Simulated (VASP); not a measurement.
# K8Mg8F25 (a cell with a defect) in VASP: single point with PBEsol

Aim: the single point of K8Mg8F25 (a cell with a defect) with PBEsol.

All numbers are computed with VASP 6.6.1; they aren't measurements. Logs are shortened: lines on timing, memory, paths and dates and some standing lists are left out, and cuts for length are marked.

## 1. The cell of the first run

The cell holds a defect, 41 atoms: a = 7.983 Å, b = 7.983 Å, c = 7.983 Å, α = 90.00°, β = 90.00°, γ = 90.00°.

## 2. Single point, PBEsol, collinear spin

Input file INCAR:

```
SYSTEM = K8Mg8F25
  ALGO = Normal
  EDIFF = 1E-6
  ENCUT = 520
  GGA = PS
  GGA_COMPAT = .False.
  ISIF = 2
  ISMEAR = -1
  ISPIN = 2
  ISYM = -1
  LASPH = .True.
  LCHARG = .False.
  LORBIT = 11
  LREAL = Auto
  LWAVE = .False.
  MAGMOM = 0 0 0 0 0 0.083 0 0.083 0.083 0.083 0.083 0 0 0 0.083 0 0 0.083 0 0 0 0.083 0.083 0 0 0.083 0 0.083 0 0 0 0 0 0 0 0 0 0 0 0 0.083
  NBANDS = 162
  NELM = 200
  PREC = Accurate
  SIGMA = 0.05
```

Input file KPOINTS:

```
explicit points
1
Reciprocal
  0.25000000   0.25000000   0.25000000 1
```

Input file POSCAR:

```
K8Mg8F25
1.0
    7.9825440000      0.0000000000      0.0000000000
    0.0000000000      7.9825440000      0.0000000000
    0.0000000000      0.0000000000      7.9825440000
K F Mg
8 25 8
Direct
    0.0036960000      0.9920610000      0.0070100000
    0.0075340000      0.9958520000      0.5082940000
    0.9829660000      0.5009470000      0.9969090000
    0.9951470000      0.4940910000      0.5160960000
    0.5080600000      0.9920990000      0.0070240000
    0.5042110000      0.9958830000      0.5083090000
    0.5289430000      0.5008370000      0.9966260000
    0.5164170000      0.4941020000      0.5159350000
    0.2561280000      0.4398840000      0.1155430000
    0.2558350000      0.1968720000      0.9973670000
    0.2559000000      0.2373220000      0.5074510000
    0.2558100000      0.7565990000      0.0100360000
    0.2559580000      0.7625440000      0.5137850000
    0.7558950000      0.2454560000      0.0065420000
    0.7558640000      0.2451500000      0.5074160000
    0.7558770000      0.7476040000      0.0065050000
    0.7558290000      0.7463360000      0.5074280000
    0.0058070000      0.2460380000      0.2584130000
    0.0044850000      0.2463910000      0.7567240000
    0.0052880000      0.7456540000      0.2562180000
    0.0042420000      0.7438990000      0.7589100000
    0.5059600000      0.2460230000      0.2584450000
    0.5072900000      0.2464410000      0.7567130000
    0.5063830000      0.7454350000      0.2561890000
    0.5075110000      0.7438580000      0.7589600000
    0.2559190000      0.9955810000      0.2642170000
    0.2558800000      0.9927240000      0.7503130000
    0.2555410000      0.5206870000      0.3432380000
    0.2558720000      0.4934740000      0.7586020000
    0.7558190000      0.9957770000      0.2572850000
    0.7558720000      0.9954870000      0.7565510000
    0.7559140000      0.4961120000      0.2570530000
    0.7559310000      0.4958700000      0.7548590000
    0.2558770000      0.2416440000      0.7540850000
    0.2558540000      0.7534310000      0.2604270000
    0.2558780000      0.7451590000      0.7609890000
    0.7558710000      0.2449620000      0.2575400000
    0.7558940000      0.2426860000      0.7564360000
    0.7558320000      0.7469110000      0.2583590000
    0.7558690000      0.7487200000      0.7554870000
    0.2558770000      0.2389660000      0.2579500000
```

Potentials or basis: VASP PAW PBE potentials, release 64 (K_sv, F, Mg).

Started as:

```
cat potpaw_PBE.64/K_sv/POTCAR potpaw_PBE.64/F/POTCAR potpaw_PBE.64/Mg/POTCAR > POTCAR
mpirun -np 1 vasp_std > vasp.out
```

OUTCAR:

```text
SYSTEM = K8Mg8F25
   EDIFF = 1E-6
   ENCUT = 520
   GGA = PS
   ISIF = 2
   ISMEAR = -1
   ISPIN = 2
   ISYM = -1
   LASPH = .True.
   LORBIT = 11
   LREAL = Auto
   NELM = 200
   PREC = Accurate

 ion  position               nearest neighbor table
   1  0.004  0.992  0.007-  10 2.59  12 2.75  16 2.78  20 2.80  21 2.80  30 2.81  31 2.81  14 2.83
                            19 2.85  18 2.85  40 3.42  39 3.43  35 3.43  36 3.43  38 3.45  41 3.46
   2  0.008  0.996  0.508-  13 2.72  11 2.77  27 2.77  26 2.78  19 2.82  31 2.82  18 2.82  15 2.83
                            17 2.83  20 2.84  21 2.84  30 2.84  35 3.40  34 3.41  41 3.42  40 3.44
   3  0.983  0.501  0.997-   9 2.43  33 2.65  16 2.68  21 2.72  14 2.73  32 2.76  19 2.80  20 2.85
                            40 3.30  38 3.35  39 3.39  37 3.43  36 3.48  34 3.58   7 3.62  35 3.64
   4  0.995  0.494  0.516-  28 2.50  33 2.70  15 2.76  19 2.76  17 2.78  21 2.78  32 2.81  29 2.84
                            18 2.86  38 3.37  40 3.38  37 3.44  39 3.46  34 3.46  36 3.49  41 3.57
   5  0.508  0.992  0.007-  10 2.59  12 2.75  16 2.78  24 2.80  25 2.80  30 2.81  31 2.81  14 2.83
                            23 2.85  22 2.85  40 3.42  39 3.43  35 3.43  36 3.43  38 3.45  41 3.46
   6  0.504  0.996  0.508-  13 2.72  11 2.76  27 2.77  26 2.78  23 2.82  31 2.82  22 2.82  15 2.83
                            17 2.83  24 2.84  30 2.84  25 2.84  35 3.40  34 3.41  41 3.42  40 3.44
   7  0.529  0.501  0.997-   9 2.42  33 2.65  16 2.68  25 2.72  14 2.73  32 2.76  23 2.80  24 2.85
                            40 3.30  38 3.35  39 3.39  37 3.43  36 3.48  34 3.58   3 3.62  35 3.64
   8  0.516  0.494  0.516-  28 2.51  33 2.70  15 2.76  23 2.76  17 2.78  25 2.78  32 2.82  29 2.84
                            22 2.86  38 3.37  40 3.38  37 3.44  39 3.46  34 3.46  36 3.49  41 3.57
   9  0.256  0.440  0.116-  41 1.97   7 2.42   3 2.43  35 2.76
[... 12 lines left out ...]
  22  0.506  0.246  0.258-  37 1.99  41 2.00   6 2.82   5 2.85   8 2.86
  23  0.507  0.246  0.757-  38 1.98  34 2.01   8 2.76   7 2.80   6 2.82   5 2.85
  24  0.506  0.745  0.256-  39 1.99  35 2.00   5 2.80   6 2.84   7 2.85
  25  0.508  0.744  0.759-  40 1.98  36 2.01   7 2.72   8 2.78   5 2.80   6 2.84
  26  0.256  0.996  0.264-  35 1.93  41 1.94   6 2.78   2 2.78
  27  0.256  0.993  0.750-  36 1.98  34 1.99   6 2.77   2 2.77
  28  0.256  0.521  0.343-  35 1.97  41 2.35   4 2.50   8 2.51
  29  0.256  0.493  0.759-  36 2.01  34 2.01   8 2.84   4 2.84
  30  0.756  0.996  0.257-  39 1.99  37 1.99   5 2.81   1 2.81   6 2.84   2 2.84
  31  0.756  0.995  0.757-  40 1.97  38 1.97   1 2.81   5 2.81   6 2.82   2 2.82
  32  0.756  0.496  0.257-  39 2.00  37 2.00   3 2.76   7 2.76   4 2.81   8 2.82
  33  0.756  0.496  0.755-  40 2.02  38 2.02   7 2.65   3 2.65   4 2.70   8 2.70
  34  0.256  0.242  0.754-  11 1.97  10 1.97  27 1.99  19 2.01  23 2.01  29 2.01   6 3.41   2 3.41
                             8 3.46   4 3.46   5 3.48   1 3.48   7 3.58   3 3.58
  35  0.256  0.753  0.260-  26 1.93  28 1.97  12 2.00  24 2.00  20 2.00  13 2.02   9 2.76   2 3.40
                             6 3.40   1 3.43   5 3.43   8 3.57   4 3.58   3 3.64   7 3.64
  36  0.256  0.745  0.761-  27 1.98  13 1.98  12 1.99  25 2.01  21 2.01  29 2.01   1 3.43   5 3.43
                             2 3.46   6 3.46   3 3.48   7 3.48   8 3.49   4 3.49
  37  0.756  0.245  0.258-  30 1.99  15 1.99  22 1.99  18 2.00  14 2.00  32 2.00   3 3.43   7 3.43
                             4 3.44   8 3.44   5 3.46   1 3.46   6 3.46   2 3.46
  38  0.756  0.243  0.756-  31 1.97  19 1.98  23 1.98  15 1.99  14 2.00  33 2.02   7 3.35   3 3.35
                             4 3.37   8 3.37   6 3.44   2 3.44   1 3.45   5 3.45
  39  0.756  0.747  0.258-  30 1.99  17 1.99  24 1.99  20 1.99  32 2.00  16 2.01   3 3.39   7 3.39
                             5 3.43   1 3.43   8 3.46   4 3.46   6 3.46   2 3.46
  40  0.756  0.749  0.755-  31 1.97  17 1.98  25 1.98  21 1.98  16 2.00  33 2.02   7 3.30   3 3.30
                             4 3.38   8 3.38   1 3.42   5 3.42   2 3.44   6 3.44
  41  0.256  0.239  0.258-  26 1.94   9 1.97  11 1.99  18 2.00  22 2.00  10 2.11  28 2.35   6 3.42
                             2 3.42   5 3.46   1 3.46   8 3.57   4 3.57   3 3.67   7 3.67

IMPORTANT INFORMATION: All symmetrisations will be switched off!
NOSYMM: (Re-)initialisation of all symmetry stuff for point group C_1.

----------------------------------------------------------------------------------------

                                     Primitive cell

  volume of cell :     508.6558

  direct lattice vectors                    reciprocal lattice vectors
     7.982544000  0.000000000  0.000000000     0.125273346  0.000000000  0.000000000
     0.000000000  7.982544000  0.000000000     0.000000000  0.125273346  0.000000000
     0.000000000  0.000000000  7.982544000     0.000000000  0.000000000  0.125273346

  length of vectors
     7.982544000  7.982544000  7.982544000     0.125273346  0.125273346  0.125273346

  position of ions in fractional coordinates (direct lattice)
     0.003696000  0.992061000  0.007010000
     0.007534000  0.995852000  0.508294000
     0.982966000  0.500947000  0.996909000
     0.995147000  0.494091000  0.516096000
     0.508060000  0.992099000  0.007024000
[... 108 lines left out ...]
   ENCUT  =  520.0 eV  38.22 Ry    6.18 a.u.  14.84 14.84 14.84*2*pi/ulx,y,z
   NELM   =    200;   NELMIN=  2; NELMDL= -5     # of ELM steps
   EDIFF  = 0.1E-05   stopping-criterion for ELM
   LREAL  =      T    real-space projection
   EDIFFG = 0.1E-04   stopping-criterion for IOM
   NSW    =      0    number of steps for IOM
   IBRION =     -1    ionic relax: 0-MD 1-quasi-New 2-CG
   NFREE  =      0    steps in history (QN), initial steepest desc. (CG)
   ISIF   =      2    stress and relaxation
   ISYM   =     -1    0-nonsym 1-usesym 2-fastsym
   POTIM  = 0.5000    time-step for ionic-motion
   TEBEG  =    0.0;   TEEND  =   0.0 temperature during run
   PSTRESS=    0.0 pullay stress
   NELECT =     263.0000    total number of electrons
   NUPDOWN=      -1.0000    fix difference up-down
   EMIN   =  10.00;   EMAX   =-10.00  energy-range for DOS
   EFERMI =   0.00;   METHOD = LEGACY
   ISMEAR =    -1;   SIGMA  =   0.05  broadening in eV -4-tet -1-fermi 0-gaus
   EFERMI_NEDOS =   21; number of points for ismear=-14 and -15
   IALGO  =     38    algorithm
   IMIX   =      4    mixing-type and parameters
     AMIX     =   0.40;   BMIX     =  1.00
     AMIX_MAG =   1.60;   BMIX_MAG =  1.00
  volume/ion in A,a.u.               =      12.41        83.72
  Fermi-wavevector in a.u.,A,eV,Ry     =   1.313970  2.483043 23.490690  1.726517
  Thomas-Fermi vector in A             =   2.444256
   LORBIT       =     11    0 simple, 1 ext, 2 COOP (PROOUT), +10 PAW based schemes
   GGA     = PS    functional components
   LHFCALC =     F    Hartree Fock is set to
   AEXX    =    0.0000 exact exchange contribution
   IVDW    =     0    specifies the selected vdW correction
   LEPSILON=     F    determine dielectric tensor
   LRPA    =     F    only Hartree local field effects (RPA)
 spin polarized calculation
  energy-cutoff  :      520.00
  volume of cell :      508.66
 maximum number of plane-waves:     13679
 NGX is ok and might be reduce to    60

 number of electron     263.0000087 magnetization       1.0000569

 Free energy of the ion-electron system (eV)
  ---------------------------------------------------
  ext. energy  EPLUGINS =         0.00000000
  ---------------------------------------------------
  free energy    TOTEN  =      -202.67676357 eV

  energy without entropy =     -202.67670906  energy(sigma->0) =     -202.67673632

 E-fermi :  -0.7682     XC(G=0): -10.0290

 val. band max:       -1.2648497003   @ k =   0.2500   0.2500   0.2500
 cond. band min:      -0.2726635403   @ k =   0.2500   0.2500   0.2500
 fundamental gap:      0.9921861601
 Fermi energy:        -0.7681571821

 spin component 1

 k-point     1 :       0.2500    0.2500    0.2500
  band No.  band energies     occupation
      1     -27.0184      1.00000
      2     -26.9989      1.00000
      3     -26.9932      1.00000
      4     -26.9886      1.00000
      5     -26.9791      1.00000
      6     -26.9706      1.00000
[... 135 lines left out ...]
    142       8.9399      0.00000
    143       9.1652      0.00000
 Fermi energy:        -0.7681571821

 spin component 2

 k-point     1 :       0.2500    0.2500    0.2500
  band No.  band energies     occupation
      1     -27.0171      1.00000
      2     -26.9982      1.00000
      3     -26.9925      1.00000
      4     -26.9872      1.00000
      5     -26.9785      1.00000
      6     -26.9698      1.00000
[... 135 lines left out ...]
    142       8.9447      0.00000
    143       9.1698      0.00000
 [bands above 143 left out]

------------------------ aborting loop because EDIFF is reached ----------------------------------------

  FORCE on cell =-STRESS in cart. coord.  units (eV):
  Direction    XX          YY          ZZ          XY          YZ          ZX
  --------------------------------------------------------------------------------------
  -------------------------------------------------------------------------------------
  Total        3.9137533      6.5513338      5.1011852     -0.2272523      1.3960665     -0.1862975
  in kB       12.3276434     20.6355643     16.0678478     -0.7158052      4.3973670     -0.5868049
  external PRESSURE =      16.3436851 kB  Pullay stress =       0.0000000 kB

 VOLUME and BASIS-vectors are now :
 -----------------------------------------------------------------------------
  energy-cutoff  :      520.00
  volume of cell :      508.66
      direct lattice vectors                 reciprocal lattice vectors
     7.982544000  0.000000000  0.000000000     0.125273346  0.000000000  0.000000000
     0.000000000  7.982544000  0.000000000     0.000000000  0.125273346  0.000000000
     0.000000000  0.000000000  7.982544000     0.000000000  0.000000000  0.125273346

 POSITION                                       TOTAL-FORCE (eV/Angst)
 -----------------------------------------------------------------------------------
      0.02950      7.91917      0.05596        -0.005503      0.001683      0.001479
      0.06014      7.94943      4.05748        -0.003112      0.000072      0.001744
      7.84657      3.99883      7.95787        -0.004415      0.002589     -0.004135
      7.94380      3.94410      4.11976        -0.005265     -0.002585      0.002551
      4.05561      7.91947      0.05607         0.004998      0.002066     -0.002209
      4.02489      7.94968      4.05760         0.004329     -0.006331      0.002636
[... 33 lines left out ...]
      6.03376      5.97669      6.03071         0.000370     -0.000943     -0.000263
      2.04255      1.90756      2.05910        -0.000207     -0.004229     -0.008135
 -----------------------------------------------------------------------------------
    total drift:                               -0.048530     -0.001317     -0.034501

  FREE ENERGIE OF THE ION-ELECTRON SYSTEM (eV)
  ---------------------------------------------------
  free  energy   TOTEN  =      -202.6767635725 eV

  energy  without entropy=     -202.6767090589  energy(sigma->0) =     -202.67673632

 total charge

# of ion       s       p       d       tot
------------------------------------------
    1        1.955   5.580   0.031   7.566
    2        1.955   5.579   0.030   7.564
    3        1.957   5.585   0.036   7.578
    4        1.956   5.581   0.032   7.570
    5        1.955   5.579   0.031   7.566
    6        1.955   5.579   0.030   7.564
[... 33 lines left out ...]
   40        0.129   0.165   0.081   0.376
   41        0.125   0.160   0.080   0.364
--------------------------------------------------
tot         59.921 155.523   0.896 216.341

 magnetization (x)

# of ion       s       p       d       tot
------------------------------------------
    1        0.000   0.000   0.000   0.000
    2        0.000   0.000   0.000   0.000
    3       -0.000  -0.000  -0.000  -0.000
    4       -0.000   0.001   0.000   0.000
    5        0.000   0.000   0.000   0.000
    6        0.000   0.000   0.000   0.000
[... 33 lines left out ...]
   40       -0.000  -0.000  -0.000  -0.000
   41       -0.001  -0.001  -0.001  -0.002
--------------------------------------------------
tot          0.007   0.930  -0.001   0.935
```

Run time: 11 min. Hardware: 1 thread of Intel Xeon 8259CL, shared host; peak memory 0.67 GiB.

What came out:

| Item | Value |
| --- | --- |
| Free energy | -202.6768 eV |
| Pressure | 1.6 GPa |
| Largest force | 0.028 eV/Å |
| Band gap on the k mesh | 0.99 eV |
| Net moment | 1.00 μB per cell |
| Site moments | K +0.00, -0.00 (each value once); F +0.43, +0.13, +0.00, +0.04, -0.00, +0.33 (each value once); Mg -0.00, +0.00 (each value once) μB |
| Valence electrons inside the program's atomic spheres | K 7.57, 7.56, 7.58 (each value once); F 6.00, 6.09, 6.13, 6.12, 6.14, 6.03, 6.11 (each value once); Mg 0.37, 0.36, 0.38 (each value once) |

Forces on the atoms (eV/Å):
```
K   -0.006  0.002  0.001
K   -0.003  0.000  0.002
K   -0.004  0.003 -0.004
K   -0.005 -0.003  0.003
K    0.005  0.002 -0.002
K    0.004 -0.006  0.003
K    0.002  0.002 -0.005
K    0.005 -0.002  0.002
F   -0.002 -0.027  0.010
F   -0.002  0.019 -0.007
F    0.001  0.005 -0.005
F    0.002 -0.008  0.005
F   -0.002 -0.006  0.003
F    0.001 -0.004  0.001
F   -0.002 -0.002 -0.001
F    0.001  0.004  0.001
F    0.001  0.002 -0.005
F    0.000  0.000  0.001
F    0.003 -0.003  0.000
F    0.000  0.000  0.000
F    0.004  0.004  0.000
F    0.001  0.000  0.001
F   -0.001 -0.003 -0.001
F   -0.001  0.001  0.001
F   -0.007  0.006  0.002
F    0.000  0.000 -0.002
F   -0.002 -0.005  0.001
F    0.003  0.014 -0.014
F    0.000  0.002  0.003
F    0.000  0.001  0.000
F    0.001  0.002  0.000
F    0.001 -0.002  0.001
F   -0.001 -0.001 -0.002
Mg  -0.001 -0.001  0.010
Mg   0.000  0.003  0.008
Mg   0.000  0.000 -0.001
Mg   0.000  0.004 -0.002
Mg   0.000  0.004 -0.002
Mg   0.001 -0.004  0.002
Mg   0.000 -0.001  0.000
Mg   0.000 -0.004 -0.008
```

Stress tensor (GPa, compression positive):
```
 1.23 -0.07 -0.06
-0.07  2.06  0.44
-0.06  0.44  1.61
```

Levels at points of the mesh, in eV from the valence-band top:
Spin up:
```tsv
k point	band 128	band 129	band 130	band 131	band 132	band 133	band 134	band 135	band 136	band 137
(0.25, 0.25, 0.25)	-0.53	-0.51	-0.50	-0.26	-0.20	7.63	9.11	9.17	9.20	9.97
```
Spin down:
```
           k point  band 129  band 130  band 131  band 132  band 133  band 134
(0.25, 0.25, 0.25)     -0.50     -0.49      0.00      0.99      7.64      9.12
```

Caveat: the PAW data sets were made with another functional, which shifts forces and pressure a little.
